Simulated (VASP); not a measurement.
# ZnS (F-43m) in VASP: notebook

The runs below take ZnS through single point, with r2SCAN.

Everything below comes from runs of VASP 6.6.1. Logs are shortened: lines on timing, memory, paths and dates and some standing lists are left out, and cuts for length are marked.

### 1 The cell of the first run

The structure is cubic, space group F-43m (No. 216). Conventional cell: a = 5.335 Å, b = 5.335 Å, c = 5.335 Å, α = 90.00°, β = 90.00°, γ = 90.00°. Within 3.1 Å of Zn (site symmetry -43m) lie 4 S at 2.31 Å. S (site symmetry -43m) has 4 Zn at 2.31 Å within 3.1 Å.

### 2 Single point, r2SCAN (18.98 Å³/atom)

File POSCAR:

```
ZnS
1.0
    0.0000000000      2.6673121171      2.6673121171
    2.6673121171      0.0000000000      2.6673121171
    2.6673121171      2.6673121171      0.0000000000
Zn S
1 1
Direct
    0.2500000000      0.2500000000      0.2500000000
    0.0000000000      0.0000000000      0.0000000000
```

File INCAR.step1:

```
ALGO = Normal
EDIFF = 1E-5
ENCUT = 550
GGA = PE
GGA_COMPAT = F
ISMEAR = 0
LASPH = T
LCHARG = F
LREAL = F
LWAVE = T
NBANDS = 16
NELM = 120
PREC = Accurate
SIGMA = 0.02
```

File INCAR.step2:

```
ALGO = Normal
EDIFF = 1E-6
ENCUT = 550
GGA_COMPAT = F
ISIF = 2
ISMEAR = 0
ISTART = 1
LASPH = T
LCHARG = T
LELF = T
LMIXTAU = T
LREAL = F
LVHAR = T
LWAVE = F
METAGGA = R2SCAN
NBANDS = 16
NELM = 120
PREC = Accurate
SIGMA = 0.02
```

File KPOINTS:

```
k-points
0
Gamma
  8 8 8
```

Potentials or basis: VASP PAW PBE potentials, release 64 (Zn, S).

Launch:

```bash
> cat potpaw_PBE.64/Zn/POTCAR potpaw_PBE.64/S/POTCAR > POTCAR
> cp INCAR.step1 INCAR
> mpirun -np 1 vasp_std > vasp.out
> cp INCAR.step2 INCAR
> mpirun -np 1 vasp_std > vasp.out
```

OUTCAR:

```text
EDIFF = 1E-6
   ENCUT = 550
   ISIF = 2
   ISMEAR = 0
   ISTART = 1
   LASPH = T
   LREAL = F
   METAGGA = R2SCAN
   NELM = 120
   PREC = Accurate

 ion  position               nearest neighbor table
   1  0.250  0.250  0.250-   2 2.31   2 2.31   2 2.31   2 2.31
   2  0.000  0.000  0.000-   1 2.31   1 2.31   1 2.31   1 2.31

  LATTYP: Found a face centered cubic cell.
 ALAT       =     5.3346242342

  Lattice vectors:

 A1 = (   0.0000000000,   2.6673121171,   2.6673121171)
 A2 = (   2.6673121171,   0.0000000000,   2.6673121171)
 A3 = (   2.6673121171,   2.6673121171,   0.0000000000)

Analysis of symmetry for initial positions (statically):
=====================================================================
 Subroutine PRICEL returns:
 Original cell was already a primitive cell.

 Routine SETGRP: Setting up the symmetry group for a
 face centered cubic supercell.

 Subroutine GETGRP returns: Found 24 space group operations
 (whereof 24 operations were pure point group operations)
 out of a pool of 48 trial point group operations.

The static configuration has the point symmetry T_d .

Analysis of symmetry for dynamics (positions and initial velocities):
=====================================================================
 Subroutine PRICEL returns:
 Original cell was already a primitive cell.

 Routine SETGRP: Setting up the symmetry group for a
 face centered cubic supercell.

 Subroutine GETGRP returns: Found 24 space group operations
 (whereof 24 operations were pure point group operations)
 out of a pool of 48 trial point group operations.

The dynamic configuration has the point symmetry T_d .

 Subroutine INISYM returns: Found 24 space group operations
 (whereof 24 operations are pure point group operations),
 and found     1 'primitive' translations

----------------------------------------------------------------------------------------

                                     Primitive cell

  volume of cell :      37.9535

  direct lattice vectors                    reciprocal lattice vectors
     0.000000000  2.667312117  2.667312117    -0.187454628  0.187454628  0.187454628
     2.667312117  0.000000000  2.667312117     0.187454628 -0.187454628  0.187454628
     2.667312117  2.667312117  0.000000000     0.187454628  0.187454628 -0.187454628

  length of vectors
     3.772148971  3.772148971  3.772148971     0.324680939  0.324680939  0.324680939

  position of ions in fractional coordinates (direct lattice)
     0.250000000  0.250000000  0.250000000
     0.000000000  0.000000000  0.000000000

  ion indices of the primitive-cell ions
   primitive index   ion index
                 1           1
                 2           2

----------------------------------------------------------------------------------------

 KPOINTS: k-points

Automatic generation of k-mesh.
 Grid dimensions read from file:
 generate k-points for:    8    8    8

 Generating k-lattice:

  Cartesian coordinates                     Fractional coordinates (reciprocal lattice)
    -0.023431828  0.023431828  0.023431828     0.125000000  0.000000000  0.000000000
     0.023431828 -0.023431828  0.023431828     0.000000000  0.125000000  0.000000000
     0.023431828  0.023431828 -0.023431828     0.000000000  0.000000000  0.125000000

  Length of vectors
     0.040585117  0.040585117  0.040585117

  Shift w.r.t. Gamma in fractional coordinates (k-lattice)
     0.000000000  0.000000000  0.000000000

 Subroutine IBZKPT returns following result:
 ===========================================

 Found     29 irreducible k-points:

 Following reciprocal coordinates:
            Coordinates               Weight
  0.000000  0.000000  0.000000      1.000000
  0.125000  0.000000  0.000000      8.000000
  0.250000  0.000000  0.000000      8.000000
  0.375000  0.000000  0.000000      8.000000
  0.500000  0.000000  0.000000      4.000000
  0.125000  0.125000  0.000000      6.000000
[... 16 lines left out ...]
  0.500000  0.250000  0.125000     48.000000
 -0.375000  0.250000  0.125000     24.000000
 [... further k-points ...]
   k-points           NKPTS =     29   k-points in BZ     NKDIM =     29   number of bands    NBANDS=     16
   number of dos      NEDOS =    301   number of ions     NIONS =      2
   total plane-waves  NPLWV =  27000
   dimension x,y,z NGX =    30 NGY =   30 NGZ =   30
   dimension x,y,z NGXF=    60 NGYF=   60 NGZF=   60
   ions per type =               1   1
   NGX,Y,Z   is equivalent  to a cutoff of  13.22, 13.22, 13.22 a.u.
   NGXF,Y,Z  is equivalent  to a cutoff of  26.44, 26.44, 26.44 a.u.
 SYSTEM =  unknown system
   PREC   = accura    normal or accurate (medium, high low for compatibility)
   ISTART =      1    job   : 0-new  1-cont  2-samecut
   ICHARG =      0    charge: 1-file 2-atom 10-const
   ISPIN  =      1    spin polarized calculation?
   LNONCOLLINEAR =      F non collinear calculations
   LSORBIT =      F    spin-orbit coupling
   LASPH  =      T    aspherical Exc in radial PAW
   ENCUT  =  550.0 eV  40.42 Ry    6.36 a.u.   7.21  7.21  7.21*2*pi/ulx,y,z
   NELM   =    120;   NELMIN=  2; NELMDL=  0     # of ELM steps
   EDIFF  = 0.1E-05   stopping-criterion for ELM
   LREAL  =      F    real-space projection
   EDIFFG = 0.1E-04   stopping-criterion for IOM
   NSW    =      0    number of steps for IOM
   IBRION =     -1    ionic relax: 0-MD 1-quasi-New 2-CG
   NFREE  =      0    steps in history (QN), initial steepest desc. (CG)
   ISIF   =      2    stress and relaxation
   ISYM   =      2    0-nonsym 1-usesym 2-fastsym
   POTIM  = 0.5000    time-step for ionic-motion
   TEBEG  =    0.0;   TEEND  =   0.0 temperature during run
   PSTRESS=    0.0 pullay stress
   NELECT =      18.0000    total number of electrons
   NUPDOWN=      -1.0000    fix difference up-down
   EMIN   =  10.00;   EMAX   =-10.00  energy-range for DOS
   EFERMI =   0.00;   METHOD = LEGACY
   ISMEAR =     0;   SIGMA  =   0.02  broadening in eV -4-tet -1-fermi 0-gaus
   EFERMI_NEDOS =   21; number of points for ismear=-14 and -15
   IALGO  =     38    algorithm
   IMIX   =      4    mixing-type and parameters
     AMIX     =   0.40;   BMIX     =  1.00
     AMIX_MAG =   1.60;   BMIX_MAG =  1.00
  volume/ion in A,a.u.               =      18.98       128.06
  Fermi-wavevector in a.u.,A,eV,Ry     =   1.276679  2.412574 22.176274  1.629910
  Thomas-Fermi vector in A             =   2.409322
   LORBIT       =      0    0 simple, 1 ext, 2 COOP (PROOUT), +10 PAW based schemes
   METAGGA = R2SCAN    functional components
   LHFCALC =     F    Hartree Fock is set to
   AEXX    =    0.0000 exact exchange contribution
   IVDW    =     0    specifies the selected vdW correction
   LEPSILON=     F    determine dielectric tensor
   LRPA    =     F    only Hartree local field effects (RPA)
 non-spin polarized calculation
 Gauss-broadening in eV      SIGMA  =   0.02
  energy-cutoff  :      550.00
  volume of cell :       37.95
 maximum number of plane-waves:      1139
 NGX is ok and might be reduce to    30

 number of electron      18.0000001 magnetization

 Free energy of the ion-electron system (eV)
  ---------------------------------------------------
  ext. energy  EPLUGINS =         0.00000000
  ---------------------------------------------------
  free energy    TOTEN  =       -18.85736623 eV

  energy without entropy =      -18.85736623  energy(sigma->0) =      -18.85736623

 E-fermi :   2.3366     XC(G=0): -10.4820

 val. band max:        2.2040610087   @ k =   0.0000   0.0000   0.0000
 cond. band min:       5.0620075466   @ k =   0.0000   0.0000   0.0000
 fundamental gap:      2.8579465379
 Fermi energy:         2.3366291930

 k-point     1 :       0.0000    0.0000    0.0000
  band No.  band energies     occupation
      1     -11.7590      2.00000
      2      -4.4597      2.00000
      3      -4.4597      2.00000
      4      -4.4597      2.00000
      5      -3.8620      2.00000
      6      -3.8620      2.00000
[... 8 lines left out ...]
     15      14.5497      0.00000
     16      14.9856      0.00000

 k-point     2 :       0.1250    0.0000    0.0000
  band No.  band energies     occupation
      1     -11.6314      2.00000
      2      -4.4595      2.00000
      3      -4.4357      2.00000
      4      -4.4357      2.00000
      5      -3.8638      2.00000
      6      -3.8638      2.00000
[... 8 lines left out ...]
     15      13.9245      0.00000
     16      15.7684      0.00000

 k-point     3 :       0.2500    0.0000    0.0000
  band No.  band energies     occupation
      1     -11.2970      2.00000
      2      -4.4124      2.00000
      3      -4.3823      2.00000
      4      -4.3823      2.00000
      5      -3.8604      2.00000
      6      -3.8604      2.00000
[... 8 lines left out ...]
     15      13.7365      0.00000
     16      15.1281      0.00000

 k-point     4 :       0.3750    0.0000    0.0000
  band No.  band energies     occupation
      1     -10.9155      2.00000
      2      -4.3388      2.00000
      3      -4.3388      2.00000
      4      -4.1834      2.00000
      5      -3.8423      2.00000
      6      -3.8423      2.00000
[... 8 lines left out ...]
     15      14.9648      0.00000
     16      14.9648      0.00000
[... 324 lines left out ...]
 k-point    22 :       0.3750    0.2500    0.1250
  band No.  band energies     occupation
      1     -11.0342      2.00000
      2      -4.4389      2.00000
      3      -4.3077      2.00000
      4      -4.2802      2.00000
      5      -3.8889      2.00000
      6      -3.8196      2.00000
[... 8 lines left out ...]
     15      15.7469      0.00000
     16      18.2207      0.00000

 k-point    23 :       0.5000    0.2500    0.1250
  band No.  band energies     occupation
      1     -10.7146      2.00000
      2      -4.3350      2.00000
      3      -4.2707      2.00000
      4      -4.1167      2.00000
      5      -3.8443      2.00000
      6      -3.7915      2.00000
[... 8 lines left out ...]
     15      16.9208      0.00000
     16      17.4155      0.00000

 k-point    24 :      -0.3750    0.2500    0.1250
  band No.  band energies     occupation
      1     -10.5710      2.00000
      2      -4.3127      2.00000
      3      -4.2457      2.00000
      4      -3.9351      2.00000
      5      -3.8508      2.00000
      6      -3.5780      2.00000
[... 8 lines left out ...]
     15      16.5027      0.00000
     16      17.4116      0.00000

 [... further k-points ...]

------------------------ aborting loop because EDIFF is reached ----------------------------------------

  FORCE on cell =-STRESS in cart. coord.  units (eV):
  Direction    XX          YY          ZZ          XY          YZ          ZX
  --------------------------------------------------------------------------------------
  -------------------------------------------------------------------------------------
  Total        0.6016683      0.6016683      0.6016683      0.0000000     -0.0000000      0.0000000
  in kB       25.3989767     25.3989767     25.3989767      0.0000000     -0.0000000      0.0000000
  external PRESSURE =      25.3989767 kB  Pullay stress =       0.0000000 kB

 VOLUME and BASIS-vectors are now :
 -----------------------------------------------------------------------------
  energy-cutoff  :      550.00
  volume of cell :       37.95
      direct lattice vectors                 reciprocal lattice vectors
     0.000000000  2.667312117  2.667312117    -0.187454628  0.187454628  0.187454628
     2.667312117  0.000000000  2.667312117     0.187454628 -0.187454628  0.187454628
     2.667312117  2.667312117  0.000000000     0.187454628  0.187454628 -0.187454628

 POSITION                                       TOTAL-FORCE (eV/Angst)
 -----------------------------------------------------------------------------------
      1.33366      1.33366      1.33366         0.000000     -0.000000     -0.000000
      0.00000      0.00000      0.00000         0.000000      0.000000      0.000000
 -----------------------------------------------------------------------------------
    total drift:                                0.000001      0.000001      0.000000

  FREE ENERGIE OF THE ION-ELECTRON SYSTEM (eV)
  ---------------------------------------------------
  free  energy   TOTEN  =       -18.8573662322 eV

  energy  without entropy=      -18.8573662322  energy(sigma->0) =      -18.85736623
```

Wall time 1.9 min (1 thread of Intel Xeon (Emerald Rapids), shared host); peak memory 0.18 GiB.

What came out:

```yaml
Free_energy: -18.8574 eV
Pressure: 2.5 GPa
Band_gap_on_the_k_mesh: 2.86 eV
```

Caveat: the PAW data sets were made with another functional, which shifts forces and pressure a little. r2SCAN opens gaps a little over a GGA but as a rule still falls short of measured ones.

### 3 Single point, r2SCAN (20.74 Å³/atom)

This run uses another cell than the first one, of 20.74 Å³/atom.

File POSCAR:

```
ZnS
1.0
    0.0000000000      2.7473788348      2.7473788348
    2.7473788348      0.0000000000      2.7473788348
    2.7473788348      2.7473788348      0.0000000000
Zn S
1 1
Direct
    0.2500000000      0.2500000000      0.2500000000
    0.0000000000      0.0000000000      0.0000000000
```

File INCAR.step1:

```
PREC     = Accurate       # precision mode
ENCUT    = 550            # plane-wave cutoff, eV
ISMEAR   = 0              # smearing method
SIGMA    = 0.02           # smearing width, eV
LREAL    = False          # projectors in reciprocal space
LASPH    = True           # aspherical terms in the spheres
NELM     = 120            # most SCF steps
NBANDS   = 16             # bands
GGA      = PE             # functional
ALGO     = Normal         # electronic algorithm
EDIFF    = 1E-5           # SCF threshold, eV
LWAVE    = True           # write WAVECAR
LCHARG   = False          # write CHGCAR
GGA_COMPAT= False
```

File INCAR.step2:

```
PREC     = Accurate       # precision mode
ENCUT    = 550            # plane-wave cutoff, eV
EDIFF    = 1E-6           # SCF threshold, eV
ISMEAR   = 0              # smearing method
SIGMA    = 0.02           # smearing width, eV
LREAL    = False          # projectors in reciprocal space
LASPH    = True           # aspherical terms in the spheres
NELM     = 120            # most SCF steps
ALGO     = Normal         # electronic algorithm
ISIF     = 2              # what is computed and relaxed
LWAVE    = False          # write WAVECAR
LCHARG   = True           # write CHGCAR
METAGGA  = R2SCAN         # meta-GGA
LMIXTAU  = True         
LELF     = True           # ELF
LVHAR    = True         
NBANDS   = 16             # bands
ISTART   = 1            
GGA_COMPAT= False
```

File KPOINTS:

```
regular mesh
0
Gamma
  8 8 8
```

Potentials or basis: VASP PAW PBE potentials, release 64 (Zn, S).

Launch:

```bash
> cat potpaw_PBE.64/Zn/POTCAR potpaw_PBE.64/S/POTCAR > POTCAR
> cp INCAR.step1 INCAR
> mpirun -np 1 vasp_std > vasp.out
> cp INCAR.step2 INCAR
> mpirun -np 1 vasp_std > vasp.out
```

Run time: 2.6 min. Hardware: 1 thread of Intel Xeon 8481C, shared host; peak memory 0.18 GiB.

It converged, with:

- Free energy: -18.8352 eV
- Pressure: -4.0 GPa
- Band gap on the k mesh: 2.44 eV

Levels at points of the mesh, in eV from the valence-band top:
```csv
k point,band 5,band 6,band 7,band 8,band 9,band 10,band 11,band 12,band 13,band 14
"(0.00, 0.00, 0.00)",-5.83,-5.83,0.00,0.00,0.00,2.44,6.93,6.93,6.93,12.23
"(0.50, 0.00, 0.00)",-5.81,-5.65,-5.06,-0.82,-0.82,3.71,7.42,7.42,9.21,12.60
"(0.50, 0.50, 0.00)",-5.76,-5.64,-4.41,-2.10,-2.10,3.83,4.48,11.38,12.47,12.47
```

Caveat: the cell stands under tension; the PAW data sets were made with another functional, which shifts forces and pressure a little. r2SCAN opens gaps a little over a GGA but as a rule still falls short of measured ones.

(Continued in part 2 of 2.)
